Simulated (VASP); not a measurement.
Input of a VASP 6.6.1 run:

INCAR

```
SYSTEM = GdN
PREC = Accurate ; ENCUT = 600
EDIFF = 1E-6 ; ISMEAR = 0
SIGMA = 0.05 ; LREAL = .False.
LASPH = .True. ; NELM = 200
ALGO = Normal ; ISIF = 2
LWAVE = .False. ; LCHARG = .True.
ISPIN = 2 ; MAGMOM = 7 0
LORBIT = 11 ; LMAXMIX = 6
GGA = RP ; LELF = .True.
LVHAR = .True. ; NBANDS = 22
GGA_COMPAT = .False.
```

File KPOINTS:

```
Automatic mesh
0
Gamma
  12 12 12
  0 0 0
```

POSCAR

```
GdN
1.0
    3.0188911066      0.0000000000      0.0000000000
    0.0000000000      3.0188911066      0.0000000000
    0.0000000000      0.0000000000      3.0188911066
Gd N
1 1
Direct
    0.0000000000      0.0000000000      0.0000000000
    0.5000000000      0.5000000000      0.5000000000
```

Potentials or basis: VASP PAW PBE potentials, release 64 (Gd, N).

Command:

```console
$ cat potpaw_PBE.64/Gd/POTCAR potpaw_PBE.64/N/POTCAR > POTCAR
$ mpirun -np 1 vasp_std > vasp.out
```

Question: What does it give for the site moments?

Answer: Gd +6.76; N -0.03 μB.

Question: Estimate the band gap on the k mesh.

Answer: Zero (filled and empty bands overlap).

Caveat: spin-orbit coupling is left out, which moves the levels of the heavy elements; a cell with one magnetic atom can't hold antiferromagnetic order, which such compounds often take; semilocal functionals describe open f shells poorly, which spoils levels, moments and volumes. The state reached can hang on the start; a lower one may exist.

The RPBE single point behind this (2 atoms in its input) took 6.4 min on one MPI rank of virtual AMD Turin. The host was shared with other jobs.
